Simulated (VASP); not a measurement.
# MoS2 (l.pb) in VASP: single point with LDA

Aim: the single point of MoS2 (l.pb) with LDA.

Program: VASP 6.6.1. These are calculated values, not measurements. Logs are shortened: lines on timing, memory, paths and dates and some standing lists are left out, and cuts for length are marked.

### 1 The cell of the first run

The cell holds a slab with vacuum, 3 atoms: a = 3.120 Å, b = 3.120 Å, c = 24.874 Å, α = 90.00°, β = 90.00°, γ = 120.00°.

### 2 Single point, LDA

INCAR reads:

```
SYSTEM = MoS2
PREC = Accurate ; ENCUT = 400
EDIFF = 1E-6 ; ISMEAR = 0
SIGMA = 0.04 ; LREAL = .FALSE.
LASPH = .TRUE. ; NELM = 120
ALGO = Normal ; ISIF = 2
LWAVE = .FALSE. ; LCHARG = .FALSE.
LDIPOL = .TRUE. ; IDIPOL = 3
DIPOL = 0.5 0.5 0.620 ; GGA = CA
NBANDS = 20 ; GGA_COMPAT = .FALSE.
NELMDL = -8
```

KPOINTS reads:

```
Automatic mesh
0
G
  12 12 1
  0 0 0
```

POSCAR reads:

```
MoS2
1.0
    3.1200740218      0.0000000000      0.0000000000
   -1.5600370109      2.7020633645      0.0000000000
    0.0000000000      0.0000000000     24.8740814772
S Mo
2 1
Direct
    0.6666666667      0.3333333333      0.5541291724
    0.6666666667      0.3333333333      0.6832008667
    0.3333333333      0.6666666667      0.6215579846
```

Potentials or basis: VASP PAW LDA potentials, release 64 (S, Mo_sv).

Command:

```
cat potpaw_LDA.64/S/POTCAR potpaw_LDA.64/Mo_sv/POTCAR > POTCAR
mpirun -np 1 vasp_std > vasp.out
```

OUTCAR:

```text
SYSTEM = MoS2
   PREC = Accurate
   ENCUT = 400
   EDIFF = 1E-6
   ISMEAR = 0
   LREAL = .FALSE.
   LASPH = .TRUE.
   NELM = 120
   ISIF = 2
   GGA = CA
   NELMDL = -8

 ion  position               nearest neighbor table
   1  0.667  0.333  0.554-   3 2.46   3 2.46   3 2.46
   2  0.667  0.333  0.683-   3 2.37   3 2.37   3 2.37
   3  0.333  0.667  0.622-   2 2.37   2 2.37   2 2.37   1 2.46   1 2.46   1 2.46

  LATTYP: Found a hexagonal cell.
 ALAT       =     3.1200740218
 C/A-ratio  =     7.9722728703

  Lattice vectors:

 A1 = (   3.1200740218,   0.0000000000,   0.0000000000)
 A2 = (  -1.5600370109,   2.7020633645,   0.0000000000)
 A3 = (   0.0000000000,   0.0000000000,  24.8740814772)

Analysis of symmetry for initial positions (statically):
=====================================================================
 Subroutine PRICEL returns:
 Original cell was already a primitive cell.

 Routine SETGRP: Setting up the symmetry group for a
 hexagonal supercell.

 Subroutine GETGRP returns: Found  6 space group operations
 (whereof  6 operations were pure point group operations)
 out of a pool of 24 trial point group operations.

The static configuration has the point symmetry C_3v.

Analysis of symmetry for dynamics (positions and initial velocities):
=====================================================================
 Subroutine PRICEL returns:
 Original cell was already a primitive cell.

 Routine SETGRP: Setting up the symmetry group for a
 hexagonal supercell.

 Subroutine GETGRP returns: Found  6 space group operations
 (whereof  6 operations were pure point group operations)
 out of a pool of 24 trial point group operations.

The dynamic configuration has the point symmetry C_3v.

 Subroutine INISYM returns: Found  6 space group operations
 (whereof  6 operations are pure point group operations),
 and found     1 'primitive' translations

----------------------------------------------------------------------------------------

                                     Primitive cell

  volume of cell :     209.7044

  direct lattice vectors                    reciprocal lattice vectors
     3.120074022  0.000000000  0.000000000     0.320505217  0.185043773  0.000000000
    -1.560037011  2.702063364  0.000000000     0.000000000  0.370087546  0.000000000
     0.000000000  0.000000000 24.874081477     0.000000000  0.000000000  0.040202490

  length of vectors
     3.120074022  3.120074022 24.874081477     0.370087546  0.370087546  0.040202490

  position of ions in fractional coordinates (direct lattice)
     0.666666667  0.333333333  0.554129172
     0.666666667  0.333333333  0.683200867
     0.333333333  0.666666667  0.621557985

  ion indices of the primitive-cell ions
   primitive index   ion index
                 1           1
                 2           2
                 3           3

----------------------------------------------------------------------------------------

 KPOINTS: Automatic mesh

Automatic generation of k-mesh.
 Grid dimensions read from file:
 generate k-points for:   12   12    1

 Generating k-lattice:

  Cartesian coordinates                     Fractional coordinates (reciprocal lattice)
     0.026708768  0.015420314  0.000000000     0.083333333 -0.000000000  0.000000000
     0.000000000  0.030840629  0.000000000     0.000000000  0.083333333  0.000000000
     0.000000000  0.000000000  0.040202490     0.000000000  0.000000000  1.000000000

  Length of vectors
     0.030840629  0.030840629  0.040202490

  Shift w.r.t. Gamma in fractional coordinates (k-lattice)
     0.000000000  0.000000000  0.000000000

 Subroutine IBZKPT returns following result:
 ===========================================

 Found     19 irreducible k-points:

 Following reciprocal coordinates:
            Coordinates               Weight
  0.000000  0.000000  0.000000      1.000000
  0.083333  0.000000  0.000000      6.000000
  0.166667  0.000000  0.000000      6.000000
  0.250000  0.000000  0.000000      6.000000
  0.333333  0.000000  0.000000      6.000000
  0.416667  0.000000  0.000000      6.000000
[... 11 lines left out ...]
  0.333333  0.250000  0.000000     12.000000
  0.333333  0.333333  0.000000      2.000000
   k-points           NKPTS =     19   k-points in BZ     NKDIM =     19   number of bands    NBANDS=     20
   number of dos      NEDOS =    301   number of ions     NIONS =      3
   total plane-waves  NPLWV =  64800
   dimension x,y,z NGX =    20 NGY =   20 NGZ =  162
   dimension x,y,z NGXF=    40 NGYF=   40 NGZF=  324
   ions per type =               2   1
   NGX,Y,Z   is equivalent  to a cutoff of  10.66, 10.66, 10.83 a.u.
   NGXF,Y,Z  is equivalent  to a cutoff of  21.31, 21.31, 21.65 a.u.
 SYSTEM =  MoS2
   PREC   = accura    normal or accurate (medium, high low for compatibility)
   ISTART =      0    job   : 0-new  1-cont  2-samecut
   ICHARG =      2    charge: 1-file 2-atom 10-const
   ISPIN  =      1    spin polarized calculation?
   LNONCOLLINEAR =      F non collinear calculations
   LSORBIT =      F    spin-orbit coupling
   LASPH  =      T    aspherical Exc in radial PAW
   ENCUT  =  400.0 eV  29.40 Ry    5.42 a.u.   5.09  5.09 40.56*2*pi/ulx,y,z
   NELM   =    120;   NELMIN=  2; NELMDL= -8     # of ELM steps
   EDIFF  = 0.1E-05   stopping-criterion for ELM
   LREAL  =      F    real-space projection
   EDIFFG = 0.1E-04   stopping-criterion for IOM
   NSW    =      0    number of steps for IOM
   IBRION =     -1    ionic relax: 0-MD 1-quasi-New 2-CG
   NFREE  =      0    steps in history (QN), initial steepest desc. (CG)
   ISIF   =      2    stress and relaxation
   ISYM   =      2    0-nonsym 1-usesym 2-fastsym
   POTIM  = 0.5000    time-step for ionic-motion
   TEBEG  =    0.0;   TEEND  =   0.0 temperature during run
   PSTRESS=    0.0 pullay stress
   NELECT =      26.0000    total number of electrons
   NUPDOWN=      -1.0000    fix difference up-down
   EMIN   =  10.00;   EMAX   =-10.00  energy-range for DOS
   EFERMI =   0.00;   METHOD = LEGACY
   ISMEAR =     0;   SIGMA  =   0.04  broadening in eV -4-tet -1-fermi 0-gaus
   EFERMI_NEDOS =   21; number of points for ismear=-14 and -15
   IALGO  =     38    algorithm
   IMIX   =      4    mixing-type and parameters
     AMIX     =   0.40;   BMIX     =  1.00
     AMIX_MAG =   1.60;   BMIX_MAG =  1.00
  volume/ion in A,a.u.               =      69.90       471.72
  Fermi-wavevector in a.u.,A,eV,Ry     =   0.816326  1.542632  9.066754  0.666388
  Thomas-Fermi vector in A             =   1.926574
   LORBIT       =      0    0 simple, 1 ext, 2 COOP (PROOUT), +10 PAW based schemes
   GGA     = CA    functional components
   LHFCALC =     F    Hartree Fock is set to
   AEXX    =    0.0000 exact exchange contribution
   IVDW    =     0    specifies the selected vdW correction
   LEPSILON=     F    determine dielectric tensor
   LRPA    =     F    only Hartree local field effects (RPA)
 non-spin polarized calculation
 Gauss-broadening in eV      SIGMA  =   0.04
  energy-cutoff  :      400.00
  volume of cell :      209.70
 maximum number of plane-waves:      3847
   NGX = 11   NGY = 11   NGZ = 81

 dipolmoment           0.000000      0.000000     -0.006702 electrons x Angstroem

 number of electron      25.9999997 magnetization

 dipolmoment           0.000000      0.000000      0.004206 electrons x Angstroem

 Free energy of the ion-electron system (eV)
  ---------------------------------------------------
  ext. energy  EPLUGINS =         0.00000000
  ---------------------------------------------------
  free energy    TOTEN  =       -24.24124168 eV

  energy without entropy =      -24.24124168  energy(sigma->0) =      -24.24124168

 E-fermi :  -2.5569     XC(G=0):  -3.2364

 val. band max:       -2.8302288197   @ k =   0.3333   0.3333   0.0000
 cond. band min:      -1.1287801252   @ k =   0.1667   0.1667   0.0000
 fundamental gap:      1.7014486945
 Fermi energy:        -2.5569235507

 k-point     1 :       0.0000    0.0000    0.0000
  band No.  band energies     occupation
      1     -63.2767      2.00000
      2     -37.6578      2.00000
      3     -37.3545      2.00000
      4     -37.3545      2.00000
      5     -16.9374      2.00000
      6     -15.7084      2.00000
[... 12 lines left out ...]
     19       2.8999      0.00000
     20       3.3798      0.00000

 k-point     2 :       0.0833    0.0000    0.0000
  band No.  band energies     occupation
      1     -63.2734      2.00000
      2     -37.6516      2.00000
      3     -37.3858      2.00000
      4     -37.3616      2.00000
      5     -16.8268      2.00000
      6     -15.6568      2.00000
[... 12 lines left out ...]
     19       3.0455      0.00000
     20       3.5467      0.00000

 k-point     3 :       0.1667    0.0000    0.0000
  band No.  band energies     occupation
      1     -63.2643      2.00000
      2     -37.6350      2.00000
      3     -37.4709      2.00000
      4     -37.3810      2.00000
      5     -16.5114      2.00000
      6     -15.5093      2.00000
[... 12 lines left out ...]
     19       3.4553      0.00000
     20       3.9800      0.00000

 k-point     4 :       0.2500    0.0000    0.0000
  band No.  band energies     occupation
      1     -63.2519      2.00000
      2     -37.6130      2.00000
      3     -37.5848      2.00000
      4     -37.4074      2.00000
      5     -16.0429      2.00000
      6     -15.2882      2.00000
[... 314 lines left out ...]
 k-point    18 :       0.3333    0.2500    0.0000
  band No.  band energies     occupation
      1     -63.2224      2.00000
      2     -37.7307      2.00000
      3     -37.5932      2.00000
      4     -37.5576      2.00000
      5     -14.7843      2.00000
      6     -14.4787      2.00000
[... 12 lines left out ...]
     19       5.3869      0.00000
     20       6.4258      0.00000

 k-point    19 :       0.3333    0.3333    0.0000
  band No.  band energies     occupation
      1     -63.2208      2.00000
      2     -37.6947      2.00000
      3     -37.6485      2.00000
      4     -37.5546      2.00000
      5     -14.7197      2.00000
      6     -14.4002      2.00000
[... 12 lines left out ...]
     19       4.5841      0.00000
     20       6.7106      0.00000

------------------------ aborting loop because EDIFF is reached ----------------------------------------

 vacuum level on the upper side and lower side of the slab       (xc-potential included)         0.036        -0.052

  FORCE on cell =-STRESS in cart. coord.  units (eV):
  Direction    XX          YY          ZZ          XY          YZ          ZX
  --------------------------------------------------------------------------------------
  -------------------------------------------------------------------------------------
  Total       -0.9274210     -0.9274210     -3.0095441     -0.0000000      0.0000000      0.0000000
  in kB       -7.0856552     -7.0856552    -22.9934329     -0.0000000      0.0000000      0.0000000
  external PRESSURE =     -12.3882478 kB  Pullay stress =       0.0000000 kB

 VOLUME and BASIS-vectors are now :
 -----------------------------------------------------------------------------
  energy-cutoff  :      400.00
  volume of cell :      209.70
      direct lattice vectors                 reciprocal lattice vectors
     3.120074022  0.000000000  0.000000000     0.320505217  0.185043773  0.000000000
    -1.560037011  2.702063364  0.000000000     0.000000000  0.370087546  0.000000000
     0.000000000  0.000000000 24.874081477     0.000000000  0.000000000  0.040202490

 POSITION                                       TOTAL-FORCE (eV/Angst)
 -----------------------------------------------------------------------------------
      1.56004      0.90069     13.78345        -0.000000      0.000000      1.880321
      1.56004      0.90069     16.99399        -0.000000      0.000000      0.154230
     -0.00000      1.80138     15.46068         0.000000     -0.000000     -2.034551
 -----------------------------------------------------------------------------------
    total drift:                                0.000001     -0.000000     -0.000274

  FREE ENERGIE OF THE ION-ELECTRON SYSTEM (eV)
  ---------------------------------------------------
  free  energy   TOTEN  =       -24.2412416788 eV

  energy  without entropy=      -24.2412416788  energy(sigma->0) =      -24.24124168

 vacuum level on the upper side and lower side of the slab         3.303         3.212
```

Wall time 59 s (1 thread of Intel Xeon Platinum 8375C at 2.90GHz (Ice Lake), shared host); peak memory 0.22 GiB.

Results:

```
Free energy            : -24.2412 eV
Largest force          : 2.035 eV/Å
Band gap on the k mesh : 1.70 eV, indirect (least direct gap 1.95 eV)
```

Forces in eV/Å, atoms in the order of the input:
```
S    0.000  0.000  1.880
S    0.000  0.000  0.154
Mo   0.000  0.000 -2.035
```
